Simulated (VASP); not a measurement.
# Pd (Fd-3m) in VASP: further runs

Runs on Pd. Level: PBEsol. Tasks: single point, relaxation of cell and atoms.

All numbers are computed with VASP 6.6.1; they aren't measurements. Logs are shortened: lines on timing, memory, paths and dates and some standing lists are left out, and cuts for length are marked.

## 1. The cell of the first run

Symmetry: Fd-3m, No. 227, cubic system. The conventional cell has a = 5.689 Å, b = 5.689 Å, c = 5.689 Å, α = 90.00°, β = 90.00°, γ = 90.00°. Within 3.3 Å of Pd (site symmetry -43m) lie 4 Pd at 2.46 Å.

This isn't the form of Pd at room conditions, which is fcc.

## 2. Single point, PBEsol

INCAR reads:

```
PREC = Accurate
ENCUT = 500
EDIFF = 1E-6
ISMEAR = -1
SIGMA = 0.1
LREAL = False
LASPH = True
NELM = 120
ALGO = Normal
ISIF = 2
LWAVE = False
LCHARG = False
GGA = PS
NBANDS = 17
GGA_COMPAT = False
```

KPOINTS reads:

```
Automatic mesh
0
Gamma
  10 10 10
```

POSCAR reads:

```
Pd
1.0
    0.0000000000      2.8442650630      2.8442650630
    2.8442650630      0.0000000000      2.8442650630
    2.8442650630      2.8442650630      0.0000000000
Pd
2
Direct
    0.1250000000      0.1250000000      0.1250000000
    0.8750000000      0.8750000000      0.8750000000
```

Potentials or basis: VASP PAW PBE potentials, release 64 (Pd).

Launch:

```sh
> cat potpaw_PBE.64/Pd/POTCAR > POTCAR
> mpirun -np 1 vasp_std > vasp.out
```

OUTCAR:

```text
PREC = Accurate
   ENCUT = 500
   EDIFF = 1E-6
   ISMEAR = -1
   LREAL = False
   LASPH = True
   NELM = 120
   ISIF = 2
   GGA = PS

 ion  position               nearest neighbor table
   1  0.125  0.125  0.125-   2 2.46   2 2.46   2 2.46   2 2.46
   2  0.875  0.875  0.875-   1 2.46   1 2.46   1 2.46   1 2.46

  LATTYP: Found a face centered cubic cell.
 ALAT       =     5.6885301260

  Lattice vectors:

 A1 = (   0.0000000000,   2.8442650630,   2.8442650630)
 A2 = (   2.8442650630,   0.0000000000,   2.8442650630)
 A3 = (   2.8442650630,   2.8442650630,   0.0000000000)

Analysis of symmetry for initial positions (statically):
=====================================================================
 Subroutine PRICEL returns:
 Original cell was already a primitive cell.

 Routine SETGRP: Setting up the symmetry group for a
 face centered cubic supercell.

 Subroutine GETGRP returns: Found 48 space group operations
 (whereof 12 operations were pure point group operations)
 out of a pool of 48 trial point group operations.

The static configuration has the point symmetry D_3d.
 The point group associated with its full space group is O_h .

Analysis of symmetry for dynamics (positions and initial velocities):
=====================================================================
 Subroutine PRICEL returns:
 Original cell was already a primitive cell.

 Routine SETGRP: Setting up the symmetry group for a
 face centered cubic supercell.

 Subroutine GETGRP returns: Found 48 space group operations
 (whereof 12 operations were pure point group operations)
 out of a pool of 48 trial point group operations.

The dynamic configuration has the point symmetry D_3d.
 The point group associated with its full space group is O_h .

 Subroutine INISYM returns: Found 48 space group operations
 (whereof 12 operations are pure point group operations),
 and found     1 'primitive' translations

----------------------------------------------------------------------------------------

                                     Primitive cell

  volume of cell :      46.0193

  direct lattice vectors                    reciprocal lattice vectors
     0.000000000  2.844265063  2.844265063    -0.175792336  0.175792336  0.175792336
     2.844265063  0.000000000  2.844265063     0.175792336 -0.175792336  0.175792336
     2.844265063  2.844265063  0.000000000     0.175792336  0.175792336 -0.175792336

  length of vectors
     4.022398227  4.022398227  4.022398227     0.304481258  0.304481258  0.304481258

  position of ions in fractional coordinates (direct lattice)
     0.125000000  0.125000000  0.125000000
     0.875000000  0.875000000  0.875000000

  ion indices of the primitive-cell ions
   primitive index   ion index
                 1           1
                 2           2

----------------------------------------------------------------------------------------

 KPOINTS: Automatic mesh

Automatic generation of k-mesh.
 Grid dimensions read from file:
 generate k-points for:   10   10   10

 Generating k-lattice:

  Cartesian coordinates                     Fractional coordinates (reciprocal lattice)
    -0.017579234  0.017579234  0.017579234     0.100000000  0.000000000  0.000000000
     0.017579234 -0.017579234  0.017579234     0.000000000  0.100000000  0.000000000
     0.017579234  0.017579234 -0.017579234     0.000000000  0.000000000  0.100000000

  Length of vectors
     0.030448126  0.030448126  0.030448126

  Shift w.r.t. Gamma in fractional coordinates (k-lattice)
     0.000000000  0.000000000  0.000000000

 Subroutine IBZKPT returns following result:
 ===========================================

 Found     47 irreducible k-points:

 Following reciprocal coordinates:
            Coordinates               Weight
  0.000000  0.000000  0.000000      1.000000
  0.100000  0.000000  0.000000      8.000000
  0.200000  0.000000  0.000000      8.000000
  0.300000  0.000000  0.000000      8.000000
  0.400000  0.000000  0.000000      8.000000
  0.500000  0.000000  0.000000      4.000000
[... 16 lines left out ...]
  0.300000  0.300000  0.000000      6.000000
  0.400000  0.300000  0.000000     24.000000
 [... further k-points ...]
   k-points           NKPTS =     47   k-points in BZ     NKDIM =     47   number of bands    NBANDS=     17
   number of dos      NEDOS =    301   number of ions     NIONS =      2
   total plane-waves  NPLWV =  27000
   dimension x,y,z NGX =    30 NGY =   30 NGZ =   30
   dimension x,y,z NGXF=    60 NGYF=   60 NGZF=   60
   ions per type =               2
   NGX,Y,Z   is equivalent  to a cutoff of  12.40, 12.40, 12.40 a.u.
   NGXF,Y,Z  is equivalent  to a cutoff of  24.80, 24.80, 24.80 a.u.
 SYSTEM =  unknown system
   PREC   = accura    normal or accurate (medium, high low for compatibility)
   ISTART =      0    job   : 0-new  1-cont  2-samecut
   ICHARG =      2    charge: 1-file 2-atom 10-const
   ISPIN  =      1    spin polarized calculation?
   LNONCOLLINEAR =      F non collinear calculations
   LSORBIT =      F    spin-orbit coupling
   LASPH  =      T    aspherical Exc in radial PAW
   ENCUT  =  500.0 eV  36.75 Ry    6.06 a.u.   7.33  7.33  7.33*2*pi/ulx,y,z
   NELM   =    120;   NELMIN=  2; NELMDL= -5     # of ELM steps
   EDIFF  = 0.1E-05   stopping-criterion for ELM
   LREAL  =      F    real-space projection
   EDIFFG = 0.1E-04   stopping-criterion for IOM
   NSW    =      0    number of steps for IOM
   IBRION =     -1    ionic relax: 0-MD 1-quasi-New 2-CG
   NFREE  =      0    steps in history (QN), initial steepest desc. (CG)
   ISIF   =      2    stress and relaxation
   ISYM   =      2    0-nonsym 1-usesym 2-fastsym
   POTIM  = 0.5000    time-step for ionic-motion
   TEBEG  =    0.0;   TEEND  =   0.0 temperature during run
   PSTRESS=    0.0 pullay stress
   NELECT =      20.0000    total number of electrons
   NUPDOWN=      -1.0000    fix difference up-down
   EMIN   =  10.00;   EMAX   =-10.00  energy-range for DOS
   EFERMI =   0.00;   METHOD = LEGACY
   ISMEAR =    -1;   SIGMA  =   0.10  broadening in eV -4-tet -1-fermi 0-gaus
   EFERMI_NEDOS =   21; number of points for ismear=-14 and -15
   IALGO  =     38    algorithm
   IMIX   =      4    mixing-type and parameters
     AMIX     =   0.40;   BMIX     =  1.00
     AMIX_MAG =   1.60;   BMIX_MAG =  1.00
  volume/ion in A,a.u.               =      23.01       155.28
  Fermi-wavevector in a.u.,A,eV,Ry     =   1.240047  2.343349 20.921899  1.537716
  Thomas-Fermi vector in A             =   2.374504
   LORBIT       =      0    0 simple, 1 ext, 2 COOP (PROOUT), +10 PAW based schemes
   GGA     = PS    functional components
   LHFCALC =     F    Hartree Fock is set to
   AEXX    =    0.0000 exact exchange contribution
   IVDW    =     0    specifies the selected vdW correction
   LEPSILON=     F    determine dielectric tensor
   LRPA    =     F    only Hartree local field effects (RPA)
 non-spin polarized calculation
  energy-cutoff  :      500.00
  volume of cell :       46.02
 maximum number of plane-waves:      1211
 NGX is ok and might be reduce to    30

 number of electron      19.9999996 magnetization

 Free energy of the ion-electron system (eV)
  ---------------------------------------------------
  ext. energy  EPLUGINS =         0.00000000
  ---------------------------------------------------
  free energy    TOTEN  =        -9.33212639 eV

  energy without entropy =       -9.16092960  energy(sigma->0) =       -9.24652799

 E-fermi :   4.3867     XC(G=0): -10.4738

 val. band max:        4.3837406517   @ k =   0.5000   0.2000   0.1000
 cond. band min:       4.3921257754   @ k =   0.3000   0.2000   0.1000
 fundamental gap:      0.0083851237
 Fermi energy:         4.3866545819

 k-point     1 :       0.0000    0.0000    0.0000
  band No.  band energies     occupation
      1      -0.4887      2.00000
      2       0.7691      2.00000
      3       0.7691      2.00000
      4       0.9161      2.00000
      5       0.9161      2.00000
      6       0.9161      2.00000
[... 9 lines left out ...]
     16      16.8036      0.00000
     17      16.8195      0.00000

 k-point     2 :       0.1000    0.0000    0.0000
  band No.  band energies     occupation
      1      -0.3387      2.00000
      2       0.6662      2.00000
      3       0.6662      2.00000
      4       0.9195      2.00000
      5       1.0594      2.00000
      6       1.0594      2.00000
[... 9 lines left out ...]
     16      17.3240      0.00000
     17      17.7399      0.00000

 k-point     3 :       0.2000    0.0000    0.0000
  band No.  band energies     occupation
      1       0.0667      2.00000
      2       0.5918      2.00000
      3       0.5918      2.00000
      4       0.9487      2.00000
      5       1.2161      2.00000
      6       1.2161      2.00000
[... 9 lines left out ...]
     16      17.7576      0.00000
     17      17.9706      0.00000

 k-point     4 :       0.3000    0.0000    0.0000
  band No.  band energies     occupation
      1       0.5272      2.00000
      2       0.6077      2.00000
      3       0.6077      2.00000
      4       1.0564      2.00000
      5       1.2437      2.00000
      6       1.2437      2.00000
[... 9 lines left out ...]
     16      17.5369      0.00000
     17      17.5369      0.00000

 k-point     5 :       0.4000    0.0000    0.0000
  band No.  band energies     occupation
      1       0.7038      2.00000
      2       0.7038      2.00000
      3       0.7761      2.00000
      4       1.1357      2.00000
      5       1.1357      2.00000
      6       1.1561      2.00000
[... 9 lines left out ...]
     16      17.2484      0.00000
     17      17.2484      0.00000

 k-point     6 :       0.5000    0.0000    0.0000
  band No.  band energies     occupation
      1       0.7944      2.00000
      2       0.7944      2.00000
      3       0.8639      2.00000
      4       1.0313      2.00000
      5       1.0313      2.00000
      6       1.1393      2.00000
[... 9 lines left out ...]
     16      17.1493      0.00000
     17      17.1493      0.00000

 k-point     7 :       0.1000    0.1000    0.0000
  band No.  band energies     occupation
      1      -0.2864      2.00000
      2       0.5383      2.00000
      3       0.8468      2.00000
      4       0.9122      2.00000
      5       0.9122      2.00000
      6       1.1949      2.00000
[... 9 lines left out ...]
     16      16.6464      0.00000
     17      18.4861      0.00000

 k-point     8 :       0.2000    0.1000    0.0000
  band No.  band energies     occupation
      1       0.0424      2.00000
      2       0.4391      2.00000
      3       0.7886      2.00000
      4       0.9180      2.00000
      5       1.0592      2.00000
      6       1.3742      2.00000
[... 9 lines left out ...]
     16      16.3089      0.00000
     17      18.2513      0.00000
[... 203 lines left out ...]
      1       0.3244      2.00000
      2       0.7415      2.00000
      3       0.7608      2.00000
      4       1.3781      2.00000
      5       1.4372      2.00000
      6       1.5835      2.00000
[... 9 lines left out ...]
     16      18.6297      0.00000
     17      19.3730      0.00000

 k-point    20 :      -0.4000    0.2000    0.0000
  band No.  band energies     occupation
      1       0.3592      2.00000
      2       0.6027      2.00000
      3       0.8850      2.00000
      4       1.3377      2.00000
      5       1.4314      2.00000
      6       1.5945      2.00000
[... 9 lines left out ...]
     16      18.7459      0.00000
     17      18.9037      0.00000

 k-point    21 :      -0.3000    0.2000    0.0000
  band No.  band energies     occupation
      1       0.4358      2.00000
      2       0.4781      2.00000
      3       1.0065      2.00000
      4       1.1467      2.00000
      5       1.3283      2.00000
      6       1.7132      2.00000
[... 9 lines left out ...]
     16      18.4830      0.00000
     17      18.5712      0.00000

 k-point    22 :      -0.2000    0.2000    0.0000
  band No.  band energies     occupation
      1       0.4207      2.00000
      2       0.5093      2.00000
      3       0.9193      2.00000
      4       1.0425      2.00000
      5       1.1363      2.00000
      6       1.6447      2.00000
[... 9 lines left out ...]
     16      18.1052      0.00000
     17      18.3999      0.00000

 k-point    23 :       0.3000    0.3000    0.0000
  band No.  band energies     occupation
      1       0.2160      2.00000
      2       0.8604      2.00000
      3       0.8604      2.00000
      4       1.1558      2.00000
      5       1.4336      2.00000
      6       1.4703      2.00000
[... 9 lines left out ...]
     16      14.4781      0.00000
     17      21.1640      0.00000

 k-point    24 :       0.4000    0.3000    0.0000
  band No.  band energies     occupation
      1       0.2286      2.00000
      2       0.7560      2.00000
      3       0.8305      2.00000
      4       1.2838      2.00000
      5       1.6202      2.00000
      6       1.6936      2.00000
[... 9 lines left out ...]
     16      15.0610      0.00000
     17      21.4319      0.00000

 [... further k-points ...]

------------------------ aborting loop because EDIFF is reached ----------------------------------------

  FORCE on cell =-STRESS in cart. coord.  units (eV):
  Direction    XX          YY          ZZ          XY          YZ          ZX
  --------------------------------------------------------------------------------------
  -------------------------------------------------------------------------------------
  Total       -0.1116876     -0.1116876     -0.1116876      0.0000000     -0.0000000      0.0000000
  in kB       -3.8884378     -3.8884378     -3.8884378      0.0000000     -0.0000000      0.0000000
  external PRESSURE =      -3.8884378 kB  Pullay stress =       0.0000000 kB

 VOLUME and BASIS-vectors are now :
 -----------------------------------------------------------------------------
  energy-cutoff  :      500.00
  volume of cell :       46.02
      direct lattice vectors                 reciprocal lattice vectors
     0.000000000  2.844265063  2.844265063    -0.175792336  0.175792336  0.175792336
     2.844265063  0.000000000  2.844265063     0.175792336 -0.175792336  0.175792336
     2.844265063  2.844265063  0.000000000     0.175792336  0.175792336 -0.175792336

 POSITION                                       TOTAL-FORCE (eV/Angst)
 -----------------------------------------------------------------------------------
      0.71107      0.71107      0.71107         0.000000      0.000000      0.000000
      4.97746      4.97746      4.97746        -0.000000     -0.000000     -0.000000
 -----------------------------------------------------------------------------------
    total drift:                               -0.000000      0.000000      0.000000

  FREE ENERGIE OF THE ION-ELECTRON SYSTEM (eV)
  ---------------------------------------------------
  free  energy   TOTEN  =        -9.3321263856 eV

  energy  without entropy=       -9.1609296036  energy(sigma->0) =       -9.24652799
```

It took 29 s on 1 thread of Intel Xeon 8481C, shared host; peak memory 0.18 GiB.

What came out:

| Item | Value |
| --- | --- |
| Free energy | -9.3321 eV |
| Pressure | -0.4 GPa |
| Band gap on the k mesh | zero (bands 10 and 11 overlap by 0.38 eV) |

Levels at points of the mesh, in eV from the Fermi level:
```
           k point  band 6  band 7  band 8  band 9  band 10  band 11  band 12  band 13  band 14  band 15
(0.00, 0.00, 0.00)   -3.47   -1.45   -1.45   -1.45    -0.17    -0.17    11.97    11.97    11.97    12.41
(0.50, 0.00, 0.00)   -3.25   -1.10   -1.10   -0.37    -0.37    -0.23     1.32     8.71     8.71    10.57
(0.50, 0.50, 0.00)   -2.06   -1.97   -1.97   -0.17    -0.17     1.94     1.94     4.80     4.80     9.66
```

Caveat: the PAW data sets were made with another functional, which shifts forces and pressure a little.

(Part 1 of 2 ends here.)
